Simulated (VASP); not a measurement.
A run of VASP 6.6.1:

Contents of INCAR:

```
  ALGO = Normal
  EDIFF = 1E-6
  ENCUT = 600
  GGA = PE
  GGA_COMPAT = F
  ISIF = 2
  ISMEAR = -1
  LASPH = T
  LCHARG = F
  LREAL = F
  LWAVE = F
  NBANDS = 17
  NELM = 120
  PREC = Accurate
  SIGMA = 0.05
```

File KPOINTS:

```
k-points
0
Gamma
  9 9 7
```

The input POSCAR:

```
GaF
1.0
    2.9256549196      0.0000000000      0.0000000000
    0.0000000000      2.9256549196      0.0000000000
    0.0000000000      0.0000000000      3.9676648479
Ga F
1 1
Direct
    0.0000000000      0.0000000000      0.0000000000
    0.5000000000      0.5000000000      0.5000000000
```

Potentials or basis: VASP PAW PBE potentials, release 64 (Ga_d, F).

The run is started by

```bash
$ cat potpaw_PBE.64/Ga_d/POTCAR potpaw_PBE.64/F/POTCAR > POTCAR
$ mpirun -np 1 vasp_std > vasp.out
```

Hardware: 1 thread of Intel Xeon 8259CL, on a shared host.

Q: Estimate the wall time of this run.

A: Wall time 39 s on 1 thread of Intel Xeon 8259CL (shared host), peak memory 0.17 GiB. Counts: scf iterations 13, k points 60.
